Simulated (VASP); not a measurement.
**Mg3PtN: relaxation of cell and atoms with PBE**

Mg3PtN:

```
Pt Mg N
1.0
     4.16359    0.00000    0.00000
     0.00000    4.16359    0.00000
     0.00000    0.00000    4.16359
Pt Mg N
1 3 1
Direct
  0.00000 0.00000 0.00000
  0.00000 0.50000 0.50000
  0.50000 0.00000 0.50000
  0.50000 0.50000 0.00000
  0.50000 0.50000 0.50000
```

```
Program                : VASP 6.6.1
Task                   : relaxation of cell and atoms
Functional             : PBE
Potentials or basis    : VASP PAW PBE potentials, release 64 (Pt, Mg, N)
Cutoff                 : 600 eV
k mesh                 : 8 × 8 × 8
Occupations            : fermi-dirac, width 0.1 eV
Spin                   : no spin polarisation
Dipole correction      : no
Further INCAR settings : ALGO = Normal; EDIFF = 1e-07; IBRION = 2; EDIFFG = -0.01; NSW = 60; ISIF = 3
```

| Item | Value |
| --- | --- |
| Relaxed volume | 14.86 Å³/atom |
| Relaxed cell | a = 4.204 Å, b = 4.204 Å, c = 4.204 Å, α = 90.00°, β = 90.00°, γ = 90.00° |
| Space group after relaxing (to 0.1 Å) | Pm-3m (No. 221) |
| Energy gained by relaxing | 3.8 meV/atom |
| Ionic steps | 3 |
| Pressure after relaxing | 0.0 GPa |
| Band gap on the k mesh | zero (an odd number of electrons rules out a gap without spin polarisation) |

The path:
```csv
step,energy change (eV),largest force (eV/Å),pressure (GPa),volume (Å³)
1,0.0000,0.0000,2.98,72.18
2,-0.0169,0.0000,-0.94,75.02
3,-0.0191,0.0000,0.01,74.28
```

Final structure:
```
CELL_PARAMETERS angstrom
4.20363 0.00000 0.00000
0.00000 4.20363 0.00000
0.00000 0.00000 4.20363
ATOMIC_POSITIONS crystal
Pt 0.00000 0.00000 0.00000
Mg 0.00000 0.50000 0.50000
Mg 0.50000 0.00000 0.50000
Mg 0.50000 0.50000 0.00000
N 0.50000 0.50000 0.50000
```

Levels at points of the mesh, in eV from the Fermi level:
```csv
k point,band 7,band 8,band 9,band 10,band 11,band 12,band 13,band 14
"(0.00, 0.00, 0.00)",-3.31,-2.37,-2.37,-2.37,3.63,3.63,3.63,4.76
"(0.50, 0.00, 0.00)",-2.20,-2.11,-1.85,-1.85,-1.35,2.64,2.64,5.14
"(0.50, 0.50, 0.00)",-2.68,-2.68,-1.94,-1.94,0.71,0.71,4.19,5.04
"(0.50, 0.50, 0.50)",-1.80,-1.79,-1.79,-1.79,-1.09,-1.09,-1.09,6.29
```

Wall time 3.2 min on 1 thread of Intel Xeon 8481C (shared host), peak memory 0.25 GiB.

Caveat: spin-orbit coupling is left out, which moves the levels of the heavy elements.
